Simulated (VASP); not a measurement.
**Ta4O: single point with PBE**

The system is Ta4O.

```xyz
5
Lattice="3.2575 0.0000 0.0000 0.0000 3.2575 0.0000 0.0000 0.0000 7.4093" Properties=species:S:1:pos:R:3 pbc="T T T"
Ta    0.0000    0.0000    3.7047
Ta    1.6287    1.6287    5.8027
Ta    1.6287    1.6287    1.6067
Ta    0.0000    0.0000    0.0000
O     1.6287    1.6287    3.7047
```

- Program: VASP 6.6.1
- Task: single point
- Functional: PBE
- Potentials or basis: VASP PAW PBE potentials, release 64 (Ta_pv, O)
- Cutoff: 600 eV
- k mesh: 7 × 7 × 3
- Occupations: methfessel-paxton, width 0.05 eV
- Spin: no spin polarisation

```yaml
Pressure: -0.7 GPa
Largest_force: 0.033 eV/Å
Band_gap_on_the_k_mesh: zero (bands 25 and 26 overlap by 0.64 eV)
```

Forces on the atoms (eV/Å):
```
Ta   0.000  0.000  0.000
Ta   0.000  0.000 -0.033
Ta   0.000  0.000  0.033
Ta   0.000  0.000  0.000
O    0.000  0.000  0.000
```

Stress tensor (GPa, compression positive):
```
-0.53  0.00  0.00
 0.00 -0.53  0.00
 0.00  0.00 -1.18
```

Levels at points of the mesh, in eV from the Fermi level:
```tsv
k point	band 22	band 23	band 24	band 25	band 26	band 27	band 28	band 29
(0.00, 0.00, 0.00)	-1.54	-0.44	-0.44	-0.20	0.53	1.04	1.04	1.31
```

Wall time 88 s on 1 thread of Intel(R) Xeon(R) Processor (Emerald Rapids) (shared host), peak memory 0.23 GiB.

Caveat: spin-orbit coupling is left out, which moves the levels of the heavy elements.
